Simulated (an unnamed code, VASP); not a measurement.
# One calculation of ZnSe, two programs

The input POSCAR:

```
ZnSe
1.0
    0.0000000000      2.8324206784      2.8324206784
    2.8324206784      0.0000000000      2.8324206784
    2.8324206784      2.8324206784      0.0000000000
Zn Se
1 1
Direct
    0.0000000000      0.0000000000      0.0000000000
    0.2500000000      0.2500000000      0.2500000000
```

INCAR.step1

```
SYSTEM = ZnSe
PREC = Accurate
ENCUT = 520
EDIFF = 1E-5
ISMEAR = 0
SIGMA = 0.01
LREAL = .False.
LASPH = .True.
NELM = 100
ALGO = Normal
ISIF = 2
LWAVE = .True.
LCHARG = .False.
NBANDS = 16
GGA = PE
```

File INCAR.step2:

```
SYSTEM = ZnSe
PREC = Accurate
ENCUT = 520
EDIFF = 1E-6
ISMEAR = 0
SIGMA = 0.01
LREAL = .False.
LASPH = .True.
NELM = 100
ALGO = Normal
ISIF = 2
LWAVE = .False.
LCHARG = .False.
GGA = PE
LHFCALC = .True.
HFSCREEN = 0.2079
PRECFOCK = Normal
NBANDS = 16
ISTART = 1
```

The input KPOINTS:

```
regular mesh
0
Gamma
  6 6 6
  0 0 0
```

Input for the unnamed code:

```yaml
crystal:
  lattice:
    - [0.0, 2.8324206784, 2.8324206784]
    - [2.8324206784, 0.0, 2.8324206784]
    - [2.8324206784, 2.8324206784, 0.0]
  atoms:
    - { symbol: Zn, position: [0.0, 0.0, 0.0] }
    - { symbol: Se, position: [0.25, 0.25, 0.25] }
kpoints:
  mp_grid: { grid: [6, 6, 6] }
  band_path:
    path:
      - [0.0, 0.0, 0.0]
      - [-0.5, -0.5, 0.0]
      - [-0.375, -0.375, 0.25]
      - [-0.375, 0.0, 0.375]
      - [0.0, 0.0, 0.5]
      - [-0.5, -0.25, 0.25]
    npoints: 1
hamiltonian:
  xc: hse06
scf:
  occupations: { method: fixed }
  n_extra_bands: 4
output:
  forces: true
  stress: true
  eigenvalues: true
```

Alike in both runs: task single point; functional HSE06; k mesh 6 × 6 × 6; no spin polarisation.

```csv
,VASP,unnamed code
version,VASP 6.6.1,unnamed code
potentials or method,"VASP PAW PBE potentials, release 64 (Zn, Se)","plane waves, PAW"
plane-wave cutoff (eV),520,420
occupations,"gaussian, width 0.01 eV",fixed
valence electrons in the cell,18,28
```

The unnamed code gave:

```
gap on the k mesh at the Fermi level (eV) : 2.42
pressure (GPa)                            : 1.2
```

Q: What did VASP give for the same quantities?

A: gap on the k mesh at the Fermi level (eV): 2.41; pressure (GPa): 1.2.

VASP's potentials hold 18 valence electrons a cell and the unnamed code's 28, so a difference there can come from the potentials and not from the codes. The unnamed code's warnings: stress exchange threshold loose, stress scf threshold loose.

How long it took:

|  | unnamed code | VASP |
| --- | --- | --- |
| wall time | 78 s | not given |
| run on | 2 threads | 1 core |
| processor | not recorded | AMD EPYC 9R45 (Zen 5) |
| launch command | `dft run input.yaml --threads 2 --pin off --max-ram 2211MiB --backend cpu --events-out ev --progress --plain --runs-dir out` | `mpirun -np 1 vasp_std > vasp.out` |

Each run was timed once on a shared host, so it is rough. A run may also have computed things that aren't shown. The unnamed code was a development build.
